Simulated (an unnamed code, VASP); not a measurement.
# Ni: VASP beside the unnamed code

Contents of INCAR:

```
SYSTEM = Ni
PREC = Accurate
ENCUT = 520
EDIFF = 1E-7
ISMEAR = -1
SIGMA = 0.1
LREAL = .FALSE.
LASPH = .TRUE.
NELM = 150
ALGO = Normal
ISIF = 2
LWAVE = .FALSE.
LCHARG = .FALSE.
ISPIN = 2
MAGMOM = 0.607
LORBIT = 11
LMAXMIX = 4
GGA = CA
NBANDS = 15
```

Contents of KPOINTS:

```
Automatic mesh
0
G
  16 16 16
  0 0 0
```

File POSCAR:

```
Ni
1.0
    0.0000000000      1.7124646296      1.7124646296
    1.7124646296      0.0000000000      1.7124646296
    1.7124646296      1.7124646296      0.0000000000
Ni
1
Direct
    0.0000000000      0.0000000000      0.0000000000
```

Input for the unnamed code:

```yaml
crystal:
  lattice:
    - [0.0, 1.7124646296, 1.7124646296]
    - [1.7124646296, 0.0, 1.7124646296]
    - [1.7124646296, 1.7124646296, 0.0]
  atoms:
    - { symbol: Ni, position: [0.0, 0.0, 0.0], spin: 0.607 }
hamiltonian:
  xc: lda
  pseudopotentials:
    kind: paw
    paw:
      Ni: "pseudopotentials/Ni.paw"
basis:
  ecutwfc: 420
  fft_grid_basis: typed
kpoints:
  mp_grid: { grid: [16, 16, 16], shift: [0, 0, 0] }
magnetization:
  spin_polarized: true
scf:
  occupations: { method: fermi_dirac, width: 0.1 }
  lower_state_search: "off"
output:
  stress: true
```

Alike in both runs: task single point; functional LDA; k mesh 16 × 16 × 16; occupations fermi-dirac, width 0.1 eV; collinear spin.

|  | VASP | unnamed code |
| --- | --- | --- |
| version | VASP 6.6.1 | unnamed code |
| potentials or method | VASP PAW LDA potentials, release 64 (Ni), cutoff 520 eV | plane waves (420 eV) with PAW, scalar-relativistic |
| valence electrons in the cell | 10 | 18 |

|  | VASP | unnamed code | unnamed code less VASP |
| --- | --- | --- | --- |
| pressure (GPa) | -0.2 | -0.1 | +0.12 |
| net moment per atom (μB) | 0.55 | 0.57 | +0.016 |
| size of the moment on the site where the two differ most (μB) | 0.55 | 0.59 | +0.041 |

LDA's correlation is that of Perdew and Zunger in VASP and of Perdew and Wang (1992) in the unnamed code. Site moments also hang on the region over which each program counts them. VASP's potentials hold 10 valence electrons a cell and the unnamed code's 18, so a difference there can come from the potentials and not from the codes.

Cost of the runs:

|  | VASP | unnamed code |
| --- | --- | --- |
| wall time | not given | 1.8 s |
| run on | 1 core | 2 threads |
| processor | Intel Xeon Platinum 8488C (Sapphire Rapids) | Arm Neoverse V2 |
| launch command | `mpirun -np 1 vasp_std > vasp.out` | `dft run input.yaml --threads 2 --pin off --max-ram 5120MiB --backend cpu --events-out ev --progress --plain --runs-dir out` |

Each run was timed once on a host shared with other jobs, which can slow it. A run may also have computed things that aren't shown. The unnamed code was a development build.
